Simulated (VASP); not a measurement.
# HgPt (Cm) in VASP: notebook

Runs on HgPt. Level: LDA. Tasks: single point.

Program: VASP 6.6.1. These are calculated values, not measurements. Logs are shortened: lines on timing, memory, paths and dates and some standing lists are left out, and cuts for length are marked.

## Step 1: The cell of the first run

Symmetry: Cm, No. 8, monoclinic system. Conventional cell: a = 4.202 Å, b = 4.202 Å, c = 3.825 Å, α = 90.00°, β = 90.00°, γ = 90.00°. Within 3.4 Å of Hg (site symmetry m) lie 8 Pt at 2.56 to 3.13 Å and 4 Hg at 2.97 Å. Within 3.4 Å of Pt (site symmetry m) lie 8 Hg at 2.56 to 3.13 Å and 4 Pt at 2.97 Å.

## Step 2: Single point, LDA (shortest bond scaled by 1.1)

INCAR reads:

```
PREC = Accurate
ENCUT = 520
EDIFF = 1E-6
ISMEAR = -1
SIGMA = 0.05
LREAL = False
LASPH = True
NELM = 60
ALGO = Normal
ISIF = 2
LWAVE = False
LCHARG = False
NBANDS = 18
```

KPOINTS reads:

```
regular mesh
0
Gamma
  10 10 8
```

POSCAR reads:

```
HgPt
1.0
    2.9710000000      0.0000000000      0.0000000000
    0.0000000000      2.9710000000      0.0000000000
    0.0000000000      0.0000000000      3.8250000000
Hg Pt
1 1
Direct
    0.0250000000      0.0250000000      0.0250000000
    0.4750000000      0.4750000000      0.4750000000
```

Potentials or basis: VASP PAW LDA potentials, release 64 (Hg, Pt).

Command:

```sh
$ cat potpaw_LDA.64/Hg/POTCAR potpaw_LDA.64/Pt/POTCAR > POTCAR
$ mpirun -np 1 vasp_std > vasp.out
```

OUTCAR:

```text
PREC = Accurate
   ENCUT = 520
   EDIFF = 1E-6
   ISMEAR = -1
   LREAL = False
   LASPH = True
   NELM = 60
   ISIF = 2

 ion  position               nearest neighbor table
   1  0.025  0.025  0.025-   2 2.56   2 2.72   2 2.72   2 2.83   2 2.88   2 2.98   2 2.98   2 3.13

   2  0.475  0.475  0.475-   1 2.56   1 2.72   1 2.72   1 2.83   1 2.88   1 2.98   1 2.98   1 3.13

  LATTYP: Found a simple tetragonal cell.
 ALAT       =     2.9710000000
 C/A-ratio  =     1.2874453046

  Lattice vectors:

 A1 = (   2.9710000000,   0.0000000000,   0.0000000000)
 A2 = (   0.0000000000,   2.9710000000,   0.0000000000)
 A3 = (   0.0000000000,   0.0000000000,   3.8250000000)

Analysis of symmetry for initial positions (statically):
=====================================================================
 Subroutine PRICEL returns:
 Original cell was already a primitive cell.

 Routine SETGRP: Setting up the symmetry group for a
 simple tetragonal supercell.

 Subroutine GETGRP returns: Found  2 space group operations
 (whereof  2 operations were pure point group operations)
 out of a pool of 16 trial point group operations.

The static configuration has the point symmetry C_1h.

Analysis of symmetry for dynamics (positions and initial velocities):
=====================================================================
 Subroutine PRICEL returns:
 Original cell was already a primitive cell.

 Routine SETGRP: Setting up the symmetry group for a
 simple tetragonal supercell.

 Subroutine GETGRP returns: Found  2 space group operations
 (whereof  2 operations were pure point group operations)
 out of a pool of 16 trial point group operations.

The dynamic configuration has the point symmetry C_1h.

 Subroutine INISYM returns: Found  2 space group operations
 (whereof  2 operations are pure point group operations),
 and found     1 'primitive' translations

----------------------------------------------------------------------------------------

                                     Primitive cell

  volume of cell :      33.7627

  direct lattice vectors                    reciprocal lattice vectors
     2.971000000  0.000000000  0.000000000     0.336587008  0.000000000  0.000000000
     0.000000000  2.971000000  0.000000000     0.000000000  0.336587008  0.000000000
     0.000000000  0.000000000  3.825000000     0.000000000  0.000000000  0.261437908

  length of vectors
     2.971000000  2.971000000  3.825000000     0.336587008  0.336587008  0.261437908

  position of ions in fractional coordinates (direct lattice)
     0.025000000  0.025000000  0.025000000
     0.475000000  0.475000000  0.475000000

  ion indices of the primitive-cell ions
   primitive index   ion index
                 1           1
                 2           2

----------------------------------------------------------------------------------------

 KPOINTS: regular mesh

Automatic generation of k-mesh.
 Grid dimensions read from file:
 generate k-points for:   10   10    8

 Generating k-lattice:

  Cartesian coordinates                     Fractional coordinates (reciprocal lattice)
     0.033658701  0.000000000  0.000000000     0.100000000  0.000000000  0.000000000
     0.000000000  0.033658701  0.000000000     0.000000000  0.100000000  0.000000000
     0.000000000  0.000000000  0.032679739     0.000000000  0.000000000  0.125000000

  Length of vectors
     0.033658701  0.033658701  0.032679739

  Shift w.r.t. Gamma in fractional coordinates (k-lattice)
     0.000000000  0.000000000  0.000000000

 Subroutine IBZKPT returns following result:
 ===========================================

 Found    227 irreducible k-points:

 Following reciprocal coordinates:
            Coordinates               Weight
  0.000000  0.000000  0.000000      1.000000
  0.100000  0.000000  0.000000      4.000000
  0.200000  0.000000  0.000000      4.000000
  0.300000  0.000000  0.000000      4.000000
  0.400000  0.000000  0.000000      4.000000
  0.500000  0.000000  0.000000      2.000000
[... 16 lines left out ...]
  0.300000  0.300000  0.000000      2.000000
 -0.300000  0.300000  0.000000      2.000000
 [... further k-points ...]
   k-points           NKPTS =    227   k-points in BZ     NKDIM =    227   number of bands    NBANDS=     18
   number of dos      NEDOS =    301   number of ions     NIONS =      2
   total plane-waves  NPLWV =  16128
   dimension x,y,z NGX =    24 NGY =   24 NGZ =   28
   dimension x,y,z NGXF=    48 NGYF=   48 NGZF=   56
   ions per type =               1   1
   NGX,Y,Z   is equivalent  to a cutoff of  13.43, 13.43, 12.17 a.u.
   NGXF,Y,Z  is equivalent  to a cutoff of  26.86, 26.86, 24.34 a.u.
 SYSTEM =  unknown system
   PREC   = accura    normal or accurate (medium, high low for compatibility)
   ISTART =      0    job   : 0-new  1-cont  2-samecut
   ICHARG =      2    charge: 1-file 2-atom 10-const
   ISPIN  =      1    spin polarized calculation?
   LNONCOLLINEAR =      F non collinear calculations
   LSORBIT =      F    spin-orbit coupling
   LASPH  =      T    aspherical Exc in radial PAW
   ENCUT  =  520.0 eV  38.22 Ry    6.18 a.u.   5.52  5.52  7.11*2*pi/ulx,y,z
   NELM   =     60;   NELMIN=  2; NELMDL= -5     # of ELM steps
   EDIFF  = 0.1E-05   stopping-criterion for ELM
   LREAL  =      F    real-space projection
   EDIFFG = 0.1E-04   stopping-criterion for IOM
   NSW    =      0    number of steps for IOM
   IBRION =     -1    ionic relax: 0-MD 1-quasi-New 2-CG
   NFREE  =      0    steps in history (QN), initial steepest desc. (CG)
   ISIF   =      2    stress and relaxation
   ISYM   =      2    0-nonsym 1-usesym 2-fastsym
   POTIM  = 0.5000    time-step for ionic-motion
   TEBEG  =    0.0;   TEEND  =   0.0 temperature during run
   PSTRESS=    0.0 pullay stress
   NELECT =      22.0000    total number of electrons
   NUPDOWN=      -1.0000    fix difference up-down
   EMIN   =  10.00;   EMAX   =-10.00  energy-range for DOS
   EFERMI =   0.00;   METHOD = LEGACY
   ISMEAR =    -1;   SIGMA  =   0.05  broadening in eV -4-tet -1-fermi 0-gaus
   EFERMI_NEDOS =   21; number of points for ismear=-14 and -15
   IALGO  =     38    algorithm
   IMIX   =      4    mixing-type and parameters
     AMIX     =   0.40;   BMIX     =  1.00
     AMIX_MAG =   1.60;   BMIX_MAG =  1.00
  volume/ion in A,a.u.               =      16.88       113.92
  Fermi-wavevector in a.u.,A,eV,Ry     =   1.419287  2.682063 27.407233  2.014375
  Thomas-Fermi vector in A             =   2.540323
   LORBIT       =      0    0 simple, 1 ext, 2 COOP (PROOUT), +10 PAW based schemes
   GGA     = CA    functional components
   LHFCALC =     F    Hartree Fock is set to
   AEXX    =    0.0000 exact exchange contribution
   IVDW    =     0    specifies the selected vdW correction
   LEPSILON=     F    determine dielectric tensor
   LRPA    =     F    only Hartree local field effects (RPA)
 non-spin polarized calculation
  energy-cutoff  :      520.00
  volume of cell :       33.76
 maximum number of plane-waves:       942
 NGX is ok and might be reduce to    24
   NGX = 11   NGY = 11   NGZ = 15

 number of electron      22.0000002 magnetization

 Free energy of the ion-electron system (eV)
  ---------------------------------------------------
  ext. energy  EPLUGINS =         0.00000000
  ---------------------------------------------------
  free energy    TOTEN  =        -8.23795530 eV

  energy without entropy =       -8.23472829  energy(sigma->0) =       -8.23634179

 E-fermi :   7.3999     XC(G=0): -13.0096

 val. band max:        7.2853049522   @ k =   0.5000   0.5000   0.0000
 cond. band min:       7.4081647183   @ k =  -0.2000   0.3000   0.5000
 fundamental gap:      0.1228597661
 Fermi energy:         7.3998918511

 k-point     1 :       0.0000    0.0000    0.0000
  band No.  band energies     occupation
      1      -3.3712      2.00000
      2      -1.5496      2.00000
      3      -1.3390      2.00000
      4       0.1041      2.00000
      5       0.2425      2.00000
      6       0.8553      2.00000
[... 10 lines left out ...]
     17      22.9570      0.00000
     18      24.5573      0.00000

 k-point     2 :       0.1000    0.0000    0.0000
  band No.  band energies     occupation
      1      -3.1519      2.00000
      2      -1.4582      2.00000
      3      -1.2345      2.00000
      4       0.0632      2.00000
      5       0.2323      2.00000
      6       0.7789      2.00000
[... 10 lines left out ...]
     17      23.4448      0.00000
     18      24.4773      0.00000

 k-point     3 :       0.2000    0.0000    0.0000
  band No.  band energies     occupation
      1      -2.5433      2.00000
      2      -1.2606      2.00000
      3      -0.8754      2.00000
      4      -0.1033      2.00000
      5       0.2691      2.00000
      6       0.5910      2.00000
[... 10 lines left out ...]
     17      22.9705      0.00000
     18      24.1886      0.00000

 k-point     4 :       0.3000    0.0000    0.0000
  band No.  band energies     occupation
      1      -1.7763      2.00000
      2      -0.9654      2.00000
      3      -0.3737      2.00000
      4      -0.2007      2.00000
      5       0.2705      2.00000
      6       0.4389      2.00000
[... 10 lines left out ...]
     17      22.2716      0.00000
     18      23.5028      0.00000

 k-point     5 :       0.4000    0.0000    0.0000
  band No.  band energies     occupation
      1      -1.3254      2.00000
      2      -0.6660      2.00000
      3      -0.3734      2.00000
      4       0.1238      2.00000
      5       0.4534      2.00000
      6       0.6958      2.00000
[... 10 lines left out ...]
     17      21.0287      0.00000
     18      22.8210      0.00000

 k-point     6 :       0.5000    0.0000    0.0000
  band No.  band energies     occupation
      1      -1.2110      2.00000
      2      -0.6672      2.00000
      3      -0.2435      2.00000
      4       0.0614      2.00000
      5       0.4779      2.00000
      6       1.3881      2.00000
[... 10 lines left out ...]
     17      21.6928      0.00000
     18      23.1001      0.00000

 k-point     7 :       0.1000    0.1000    0.0000
  band No.  band energies     occupation
      1      -2.9325      2.00000
      2      -1.3444      2.00000
      3      -1.1565      2.00000
      4       0.1113      2.00000
      5       0.1159      2.00000
      6       0.7011      2.00000
[... 10 lines left out ...]
     17      24.2928      0.00000
     18      24.5379      0.00000

 k-point     8 :      -0.1000    0.1000    0.0000
  band No.  band energies     occupation
      1      -2.9350      2.00000
      2      -1.3477      2.00000
      3      -1.1590      2.00000
      4      -0.0211      2.00000
      5       0.2503      2.00000
      6       0.6915      2.00000
[... 10 lines left out ...]
     17      24.2182      0.00000
     18      24.8048      0.00000
[... 229 lines left out ...]
     17      22.2277      0.00000
     18      22.3166      0.00000

 k-point    20 :       0.4000    0.2000    0.0000
  band No.  band energies     occupation
      1      -0.9231      2.00000
      2      -0.7384      2.00000
      3      -0.5223      2.00000
      4      -0.3485      2.00000
      5      -0.0947      2.00000
      6       1.6740      2.00000
[... 10 lines left out ...]
     17      20.2915      0.00000
     18      20.6748      0.00000

 k-point    21 :      -0.2000    0.4000    0.0000
  band No.  band energies     occupation
      1      -0.9638      2.00000
      2      -0.7658      2.00000
      3      -0.5197      2.00000
      4      -0.3274      2.00000
      5      -0.0891      2.00000
      6       1.7020      2.00000
[... 10 lines left out ...]
     17      20.2953      0.00000
     18      20.8530      0.00000

 k-point    22 :       0.5000    0.2000    0.0000
  band No.  band energies     occupation
      1      -0.9089      2.00000
      2      -0.7928      2.00000
      3      -0.5222      2.00000
      4      -0.3312      2.00000
      5      -0.0861      2.00000
      6       2.7992      2.00000
[... 10 lines left out ...]
     17      18.9238      0.00000
     18      20.0926      0.00000

 k-point    23 :       0.3000    0.3000    0.0000
  band No.  band energies     occupation
      1      -1.1566      2.00000
      2      -0.6824      2.00000
      3      -0.6143      2.00000
      4      -0.4554      2.00000
      5       0.2242      2.00000
      6       1.1214      2.00000
[... 10 lines left out ...]
     17      20.5987      0.00000
     18      21.2544      0.00000

 k-point    24 :      -0.3000    0.3000    0.0000
  band No.  band energies     occupation
      1      -1.1993      2.00000
      2      -0.7656      2.00000
      3      -0.6034      2.00000
      4      -0.3953      2.00000
      5       0.1958      2.00000
      6       1.1900      2.00000
[... 10 lines left out ...]
     17      20.6209      0.00000
     18      21.4200      0.00000

 [... further k-points ...]

------------------------ aborting loop because EDIFF is reached ----------------------------------------

  FORCE on cell =-STRESS in cart. coord.  units (eV):
  Direction    XX          YY          ZZ          XY          YZ          ZX
  --------------------------------------------------------------------------------------
  -------------------------------------------------------------------------------------
  Total        1.3535196      1.3535196      1.8980973      0.4427840      0.9685874      0.9685874
  in kB       64.2300672     64.2300672     90.0725200     21.0119217     45.9634515     45.9634514
  external PRESSURE =      72.8442182 kB  Pullay stress =       0.0000000 kB

 VOLUME and BASIS-vectors are now :
 -----------------------------------------------------------------------------
  energy-cutoff  :      520.00
  volume of cell :       33.76
      direct lattice vectors                 reciprocal lattice vectors
     2.971000000  0.000000000  0.000000000     0.336587008  0.000000000  0.000000000
     0.000000000  2.971000000  0.000000000     0.000000000  0.336587008  0.000000000
     0.000000000  0.000000000  3.825000000     0.000000000  0.000000000  0.261437908

 POSITION                                       TOTAL-FORCE (eV/Angst)
 -----------------------------------------------------------------------------------
      0.07427      0.07427      0.09562        -0.881158     -0.881158     -2.120097
      1.41123      1.41123      1.81688         0.881158      0.881158      2.120097
 -----------------------------------------------------------------------------------
    total drift:                                0.000023      0.000023     -0.000071

  FREE ENERGIE OF THE ION-ELECTRON SYSTEM (eV)
  ---------------------------------------------------
  free  energy   TOTEN  =        -8.2379552966 eV

  energy  without entropy=       -8.2347282919  energy(sigma->0) =       -8.23634179
```

Wall time 2.8 min (1 thread of Oxide Virtual Turin-like, shared host); peak memory 0.22 GiB.

What came out:

| Item | Value |
| --- | --- |
| Free energy | -8.2380 eV |
| Pressure | 7.3 GPa |
| Largest force | 2.459 eV/Å |
| Band gap on the k mesh | zero (bands 11 and 12 overlap by 3.73 eV) |

Forces on the atoms (eV/Å):
```
Hg  -0.881 -0.881 -2.120
Pt   0.881  0.881  2.120
```

Caveat: the cell differs from its parent crystal (shortest bond scaled by 1.1); the cell stands under pressure; spin-orbit coupling is left out, which moves the levels of the heavy elements; forces of over 1 eV/Å act on the atoms, so gaps and moduli don't describe the material at rest.

(Part 1 of 2 ends here.)

The gap in the log of VASP goes by the Fermi energy; the results here count the filled bands.